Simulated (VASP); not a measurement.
Wanted: the native input for a VASP 6.6.1 run.

| Item | Value |
| --- | --- |
| Task | single point |
| Functional | PBE |
| Dispersion | D3(BJ) |
| Potentials or basis | VASP PAW PBE potentials, release 64 (Se, Zr_sv) |
| Cutoff | 400 eV |
| k mesh | 9 × 9 × 1 |
| Occupations | gaussian, width 0.05 eV |
| Spin | no spin polarisation |
| Dipole correction | yes |
| Further INCAR settings | ALGO = Normal; EDIFF = 1e-06; NBANDS = 33; NELMDL = -8 |

The structure of ZrSe2 lies in POSCAR:

```
ZrSe2
1.0
    3.7546299766      0.0000000000      0.0000000000
   -1.8773149883      3.2516049415      0.0000000000
    0.0000000000      0.0000000000     23.8752162752
Se Zr
4 2
Direct
    0.6666666667      0.3333333333      0.1884799680
    0.3333333333      0.6666666667      0.3218095738
    0.5000000000      1.3333333333      0.4470292306
    0.1666666667      1.6666666667      0.5803572887
    0.0000000000      0.0000000000      0.2552523138
   -0.1666666667      1.0000000000      0.5135861553
```

One way to write it, as run:

INCAR

```
SYSTEM = ZrSe2
PREC = Accurate ; ENCUT = 400
EDIFF = 1E-6 ; ISMEAR = 0
SIGMA = 0.05 ; LREAL = .False.
LASPH = .True. ; NELM = 120
ALGO = Normal ; ISIF = 2
LWAVE = .False. ; LCHARG = .False.
LDIPOL = .True. ; IDIPOL = 3
DIPOL = 0.5 0.5 0.384 ; GGA = PE
IVDW = 12 ; NBANDS = 33
GGA_COMPAT = .False. ; NELMDL = -8
```

KPOINTS

```
Automatic mesh
0
Gamma
  9 9 1
  0 0 0
```

Potentials or basis: VASP PAW PBE potentials, release 64 (Se, Zr_sv).

Run with:

```sh
$ cat potpaw_PBE.64/Se/POTCAR potpaw_PBE.64/Zr_sv/POTCAR > POTCAR
$ mpirun -np 1 vasp_std > vasp.out
```

Results of the run:

```yaml
Largest_force: 0.055 eV/Å
Band_gap_on_the_k_mesh: 0.27 eV, indirect (least direct gap 1.04 eV)
Dispersion_energy_per_atom: -0.331 eV
```

Run time: 10 min on 1 thread of AMD EPYC 7R13, with other jobs on the host, peak memory 0.41 GiB.
